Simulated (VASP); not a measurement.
# Sb (P2_1/m) in VASP: single point with LDA

Aim: the single point of Sb with LDA.

Everything below comes from runs of VASP 6.6.1. Logs are shortened: lines on timing, memory, paths and dates and some standing lists are left out, and cuts for length are marked.

## 1. The cell of the first run

The structure is monoclinic, space group P2_1/m (No. 11). Conventional cell: a = 4.528 Å, b = 4.421 Å, c = 6.500 Å, α = 90.00°, β = 101.72°, γ = 90.00°. Within 3.8 Å of Sb (site symmetry m) lie 7 Sb at 2.92 to 3.75 Å. Sb (site symmetry m) has 7 Sb at 2.92 to 3.74 Å within 3.8 Å.

## 2. Single point, LDA, non-collinear spin, zero start, spin-orbit coupling

File INCAR:

```
  PREC = Accurate
  ENCUT = 500
  EDIFF = 1E-6
  ISMEAR = 0
  SIGMA = 0.1
  LREAL = F
  LASPH = T
  NELM = 200
  ALGO = Normal
  ISIF = 2
  LWAVE = F
  LCHARG = F
  MAGMOM = 0 0 0 0 0 0 0 0 0 0 0 0
  LORBIT = 11
  LSORBIT = T
  GGA_COMPAT = F
  LORBMOM = T
  GGA = CA
  NBANDS = 74
```

File KPOINTS:

```
Automatic mesh
0
Gamma
  5 5 4
```

File POSCAR:

```
Sb
1.0
    4.5277000000      0.0000000000      0.0000000000
    0.0000000000      4.4211000000      0.0000000000
   -1.3205190000      0.0000000000      6.3643480000
Sb
4
Direct
    0.3399300000      0.2500000000      0.6836700000
    0.9366380000      0.7500000000      0.7627580000
    0.0633620000      0.2500000000      0.2372420000
    0.6600700000      0.7500000000      0.3163300000
```

Potentials or basis: VASP PAW LDA potentials, release 64 (Sb_d_GW).

Run with:

```console
> cat potpaw_LDA.64/Sb_d_GW/POTCAR > POTCAR
> mpirun -np 1 vasp_ncl > vasp.out
```

OUTCAR:

```text
PREC = Accurate
   ENCUT = 500
   EDIFF = 1E-6
   ISMEAR = 0
   LREAL = F
   LASPH = T
   NELM = 200
   ISIF = 2
   LORBIT = 11
   LSORBIT = T
   GGA = CA

 ion  position               nearest neighbor table
   1  0.340  0.250  0.684-   3 2.92   2 2.98   2 2.98
   2  0.937  0.750  0.763-   4 2.92   1 2.98   1 2.98
   3  0.063  0.250  0.237-   1 2.92   4 2.98   4 2.98
   4  0.660  0.750  0.316-   2 2.92   3 2.98   3 2.98

  LATTYP: Found a simple monoclinic cell.
 ALAT       =     4.5277000000
 B/A-ratio  =     0.9764560373
 C/A-ratio  =     1.4355853266
 COS(beta)  =    -0.2031599047

  Lattice vectors:

 A1 = (   4.5277000000,   0.0000000000,   0.0000000000)
 A2 = (   0.0000000000,   4.4211000000,   0.0000000000)
 A3 = (  -1.3205190000,   0.0000000000,   6.3643480000)

Analysis of symmetry for initial positions (statically):
=====================================================================
 Subroutine PRICEL returns:
 Original cell was already a primitive cell.

 Routine SETGRP: Setting up the symmetry group for a
 simple monoclinic supercell.

 Subroutine GETGRP returns: Found  4 space group operations
 (whereof  2 operations were pure point group operations)
 out of a pool of  4 trial point group operations.

The static configuration has the point symmetry S_2 .
 The point group associated with its full space group is C_2h.

Analysis of symmetry for dynamics (positions and initial velocities):
=====================================================================
 Subroutine PRICEL returns:
 Original cell was already a primitive cell.

 Routine SETGRP: Setting up the symmetry group for a
 simple monoclinic supercell.

 Subroutine GETGRP returns: Found  4 space group operations
 (whereof  2 operations were pure point group operations)
 out of a pool of  4 trial point group operations.

The dynamic configuration has the point symmetry S_2 .
 The point group associated with its full space group is C_2h.

Analysis of structural, dynamic, and magnetic symmetry:
=====================================================================
 Subroutine PRICEL returns:
 Original cell was already a primitive cell.
[... 2002 lines left out ...]
    total drift:                                0.000000     -0.000000      0.000000

  FREE ENERGIE OF THE ION-ELECTRON SYSTEM (eV)
  ---------------------------------------------------
  free  energy   TOTEN  =       -19.2535371706 eV

  energy  without entropy=      -19.2498419591  energy(sigma->0) =      -19.25168956

 orbital moment (x)

 # of ion     p       d       f       tot
 ------------------------------------------------
  1         0.000  -0.000  -0.000   0.000
  2         0.000   0.000  -0.000   0.000
  3         0.000   0.000  -0.000   0.000
  4         0.000  -0.000  -0.000   0.000
 ------------------------------------------------
            0.000  -0.000  -0.000   0.000

 orbital moment (y)

 # of ion     p       d       f       tot
 ------------------------------------------------
  1         0.000   0.000   0.000   0.000
  2         0.000   0.000  -0.000   0.000
  3         0.000   0.000  -0.000   0.000
  4         0.000   0.000   0.000   0.000
 ------------------------------------------------
            0.000   0.000  -0.000   0.000

 orbital moment (z)

 # of ion     p       d       f       tot
 ------------------------------------------------
  1         0.000   0.000   0.000   0.000
  2         0.000   0.000   0.000   0.000
  3         0.000   0.000   0.000   0.000
  4         0.000   0.000   0.000   0.000
 ------------------------------------------------
            0.000   0.000   0.000   0.000

 Spin-Orbit-Coupling matrix elements

 Ion:    1  E_soc:     -0.2638902
 l=   1
     0.0000000    -0.0278119    -0.0316460
    -0.0278119     0.0000000    -0.0293017
    -0.0316460    -0.0293017     0.0000000
 l=   2
     0.0000000    -0.0028853     0.0000000    -0.0028894    -0.0114613
    -0.0028853     0.0000000    -0.0086394    -0.0028963    -0.0028806
     0.0000000    -0.0086394     0.0000000    -0.0086455     0.0000000
    -0.0028894    -0.0028963    -0.0086455     0.0000000    -0.0028876
    -0.0114613    -0.0028806     0.0000000    -0.0028876     0.0000000
 l=   3
     0.0000000    -0.0000000     0.0000000     0.0000000     0.0000000    -0.0000000     0.0000000
    -0.0000000     0.0000000    -0.0000000     0.0000000     0.0000000     0.0000000     0.0000000
     0.0000000    -0.0000000     0.0000000     0.0000000    -0.0000000     0.0000000     0.0000000
     0.0000000     0.0000000     0.0000000     0.0000000     0.0000000     0.0000000     0.0000000
[... 49 lines left out ...]
 l=   2
     0.0000000    -0.0028853     0.0000000    -0.0028894    -0.0114613
    -0.0028853     0.0000000    -0.0086394    -0.0028963    -0.0028806
     0.0000000    -0.0086394     0.0000000    -0.0086455     0.0000000
    -0.0028894    -0.0028963    -0.0086455     0.0000000    -0.0028876
    -0.0114613    -0.0028806     0.0000000    -0.0028876     0.0000000
 l=   3
     0.0000000    -0.0000000     0.0000000     0.0000000     0.0000000    -0.0000000     0.0000000
    -0.0000000     0.0000000    -0.0000000     0.0000000     0.0000000     0.0000000     0.0000000
     0.0000000    -0.0000000     0.0000000     0.0000000    -0.0000000     0.0000000     0.0000000
     0.0000000     0.0000000     0.0000000     0.0000000     0.0000000     0.0000000     0.0000000
     0.0000000     0.0000000    -0.0000000     0.0000000     0.0000000     0.0000000     0.0000000
    -0.0000000     0.0000000     0.0000000     0.0000000     0.0000000     0.0000000     0.0000000
     0.0000000     0.0000000     0.0000000     0.0000000     0.0000000     0.0000000     0.0000000

 total charge

# of ion       s       p       d       f       tot
--------------------------------------------------
    1        1.350   1.350   9.987   0.008  12.694
    2        1.367   1.312   9.992   0.008  12.679
    3        1.367   1.312   9.992   0.008  12.679
    4        1.350   1.350   9.987   0.008  12.694
--------------------------------------------------
tot          5.433   5.325  39.959   0.031  50.748

 magnetization (x)

# of ion       s       p       d       f       tot
--------------------------------------------------
    1        0.000   0.000   0.000   0.000   0.000
    2        0.000   0.000   0.000   0.000   0.000
    3        0.000   0.000   0.000   0.000   0.000
    4        0.000   0.000   0.000   0.000   0.000
--------------------------------------------------
tot          0.000   0.000   0.000   0.000   0.000

 magnetization (y)

# of ion       s       p       d       f       tot
--------------------------------------------------
    1        0.000   0.000  -0.000   0.000   0.000
    2        0.000  -0.000  -0.000   0.000  -0.000
    3        0.000  -0.000  -0.000   0.000  -0.000
    4        0.000   0.000  -0.000   0.000   0.000
--------------------------------------------------
tot          0.000   0.000  -0.000   0.000   0.000

 magnetization (z)

# of ion       s       p       d       f       tot
--------------------------------------------------
    1        0.000   0.000   0.000   0.000   0.000
    2        0.000   0.000   0.000   0.000   0.000
    3        0.000   0.000   0.000   0.000   0.000
    4        0.000   0.000   0.000   0.000   0.000
--------------------------------------------------
tot          0.000   0.000   0.000   0.000   0.000
```

Run time: 32 min. Hardware: 1 thread of Intel Xeon 6975P-C (Granite Rapids), shared host; peak memory 0.6 GiB.

Results:

```
Free energy                                           : -19.2535 eV
Pressure                                              : -3.4 GPa
Largest force                                         : 0.160 eV/Å
Net moment                                            : 0.00 μB per cell
Valence electrons inside the program's atomic spheres : Sb 12.69, 12.68 (each value once)
```

Forces on the atoms (eV/Å):
```
Sb  -0.067  0.000 -0.070
Sb   0.025  0.000 -0.158
Sb  -0.025  0.000  0.158
Sb   0.067  0.000  0.070
```

Moments on the atoms (μB; x, y, z):
```
Sb  0.00 0.00 0.00
Sb  0.00 0.00 0.00
Sb  0.00 0.00 0.00
Sb  0.00 0.00 0.00
```

Caveat: the cell stands under tension.
